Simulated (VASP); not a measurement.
Runs of VASP 6.6.1 on SbAu (zincblende type). The structure is that of space group F-43m (No. 216), or close to it. The cells are those of the table. 

```csv
task,level,spin,cell,cutoff (eV),gap on the mesh (eV),pressure (GPa)
single point,PBEsol,off,"a = 4.340 Å, angles 60.0°, 2 atoms",500,none,(a)
electric field gradients,PBE,off,"a = 4.399 Å, angles 60.0°, 2 atoms",400,none,-0.3
electric field gradients,PBEsol,off,"a = 4.399 Å, angles 60.0°, 2 atoms",520,none,-3.4
relaxation of cell and atoms,PBE,off,"relaxed from a = 4.553 Å, angles 60.0°, 2 atoms",600,none,0.0
single point,r2SCAN,off,"a = 4.399 Å, angles 60.0°, 2 atoms",550,none,-2.4
single point,PBE,"non-collinear, zero start, SOC","a = 4.399 Å, angles 60.0°, 2 atoms",520,-,-0.6
single point,PBEsol,off,"a = 4.399 Å, angles 60.0°, 2 atoms",500,none,-3.4
```

Alike in all rows: potentials or basis VASP PAW PBE potentials, release 64 (Au, Sb); k mesh 10 × 10 × 10; smearing fermi-dirac 0.08 eV.

Question: Fill in the values left out.

Answer: (a) -1.1.

Caveats: spin-orbit coupling is left out, which moves the levels of the heavy elements (at least some runs); the PAW data sets were made with another functional, which shifts forces and pressure a little (at least some runs); the cell stands under tension (at least some runs).

A k mesh can miss the band edges, and rows without SOC leave out spin-orbit coupling on Au, Sb.

A gap of «none» marks levels without a gap at the run's occupations.

Run times: 7 timed runs behind this (inputs of 2 atoms) took 19 s to 5.9 min of wall time each (median 64 s), on one MPI rank of Intel Xeon 8481C. Among them: PBEsol single point (2 runs), 19 to 21 s each; PBE cell relaxation, 1.9 min; r2SCAN single point, 3.2 min; PBE single point with spin-orbit coupling, 5.9 min. The times give a sense of scale, and aren't a controlled comparison. The hosts were shared with other jobs.
